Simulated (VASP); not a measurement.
Wanted: the native input for a VASP 6.6.1 run.

| Item | Value |
| --- | --- |
| Task | single point |
| Functional | PBE |
| Potentials or basis | VASP PAW PBE potentials, release 64 (Sn_d, Bi_d, Te) |
| Cutoff | 500 eV |
| k mesh | 6 × 6 × 1 |
| Occupations | gaussian, width 0.2 eV |
| Spin | no spin polarisation |
| Dipole correction | no |
| Further INCAR settings | ALGO = Normal; EDIFF = 1e-06; NBANDS = 92 |

The structure of SnBi4Te lies in POSCAR:

```
SnBi4Te
1.0
    4.5785333415      0.0000000000      0.0000000000
    0.0000000000      4.5785333415      0.0000000000
    0.0000000000      0.0000000000     19.9400387684
Sn Bi Te
2 8 2
Direct
    1.0000000000      0.5000000000      0.9284612122
    0.5000000000      1.0000000000      0.0715387878
    1.0000000000      0.5000000000      0.6032155413
    0.0000000000      0.5000000000      0.4254216260
    1.0000000000      0.5000000000      0.2685401849
    1.0000000000      0.5000000000      0.7590610717
    0.5000000000      1.0000000000      0.3967844587
    0.5000000000      1.0000000000      0.5745783740
    0.5000000000      1.0000000000      0.2409389283
    0.5000000000      1.0000000000      0.7314598151
    1.0000000000      0.5000000000      0.0797589740
    0.5000000000      0.0000000000      0.9202410260
```

One way to write it, as run:

INCAR

```
SYSTEM = SnBi4Te
PREC = Accurate
ENCUT = 500
EDIFF = 1E-6
ISMEAR = 0
SIGMA = 0.2
LREAL = .False.
LASPH = .True.
NELM = 120
ALGO = Normal
ISIF = 2
LWAVE = .False.
LCHARG = .True.
GGA = PE
LELF = .True.
LVHAR = .True.
NBANDS = 92
GGA_COMPAT = .False.
```

KPOINTS

```
regular mesh
0
Gamma
  6 6 1
  0 0 0
```

Potentials or basis: VASP PAW PBE potentials, release 64 (Sn_d, Bi_d, Te).

Run with:

```sh
$ cat potpaw_PBE.64/Sn_d/POTCAR potpaw_PBE.64/Bi_d/POTCAR potpaw_PBE.64/Te/POTCAR > POTCAR
$ mpirun -np 1 vasp_std > vasp.out
```

Results of the run:

```json
{
 "Pressure": "0.1 GPa",
 "Largest force": "0.160 eV/Å",
 "Band gap on the k mesh": "zero (bands 80 and 81 overlap by 0.06 eV)"
}
```

Caveat: spin-orbit coupling is left out, which moves the levels of the heavy elements.

Run time: 11 min on 1 thread of Oxide Virtual Turin-like Processor (shared host), peak memory 0.58 GiB.
